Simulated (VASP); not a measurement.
Set up this calculation in VASP 6.6.1, as the native input.

- Task: single point
- Functional: AM05
- Potentials or basis: VASP PAW PBE potentials, release 64 (As, Al)
- Cutoff: 480 eV
- k mesh: 20 × 20 × 20
- Occupations: tetrahedron, width 0.03 eV
- Spin: no spin polarisation
- Tolerance level: standard
- Purpose: density of states
- K density: 7 × 7 × 7
- Further INCAR settings: ALGO = Normal; EDIFF = 1e-06; NBANDS = 20

Crystal: AlAs.

```
CELL_PARAMETERS angstrom
0.00000 2.83040 2.83040
2.83040 0.00000 2.83040
2.83040 2.83040 0.00000
ATOMIC_POSITIONS crystal
As 0.75000 0.75000 0.75000
Al 0.00000 0.00000 0.00000
```

These files were run (other wordings do the same):

POSCAR

```
AlAs
1.0
    0.0000000000      2.8304000000      2.8304000000
    2.8304000000      0.0000000000      2.8304000000
    2.8304000000      2.8304000000      0.0000000000
As Al
1 1
Direct
    0.7500000000      0.7500000000      0.7500000000
    0.0000000000      0.0000000000      0.0000000000
```

INCAR.step1

```
  GGA = AM
  ISMEAR = 0
  SIGMA = 0.03
  LWAVE = F
  LCHARG = T
  NBANDS = 20
  PREC = Accurate
  LASPH = T
  LREAL = F
  ALGO = Normal
  EDIFF = 1E-6
  NELM = 120
  GGA_COMPAT = F
  ENCUT = 480
  EFERMI = MIDGAP
```

KPOINTS.step1

```
k-points
0
Gamma
  7 7 7
```

INCAR.step2

```
  GGA = AM
  ISMEAR = -5
  LWAVE = F
  LCHARG = F
  NBANDS = 20
  PREC = Accurate
  LASPH = T
  LREAL = F
  ALGO = Normal
  EDIFF = 1E-6
  NELM = 120
  GGA_COMPAT = F
  ENCUT = 480
  EFERMI = MIDGAP
  NEDOS = 4001
  LORBIT = 11
  EMIN = -12.398
  EMAX = 12.602
  ICHARG = 11
```

KPOINTS.step2

```
Automatic mesh
0
Gamma
  20 20 20
  0 0 0
```

Potentials or basis: VASP PAW PBE potentials, release 64 (As, Al).

Command:

```console
$ cat potpaw_PBE.64/As/POTCAR potpaw_PBE.64/Al/POTCAR > POTCAR
$ cp INCAR.step1 INCAR
$ cp KPOINTS.step1 KPOINTS
$ mpirun -np 1 vasp_std > vasp.out
$ cp INCAR.step2 INCAR
$ cp KPOINTS.step2 KPOINTS
$ mpirun -np 1 vasp_std > vasp.out
```

Results of the run:

```json
{"Band gap on the k mesh": "1.39 eV (least direct gap 2.04 eV)", "Valence electrons inside the program's atomic spheres": "As 2.90; Al 0.77"}
```

Run time: 54 s on 1 thread of Intel(R) Xeon(R) 6975P-C (Granite Rapids), on a shared host, peak memory 0.28 GiB.
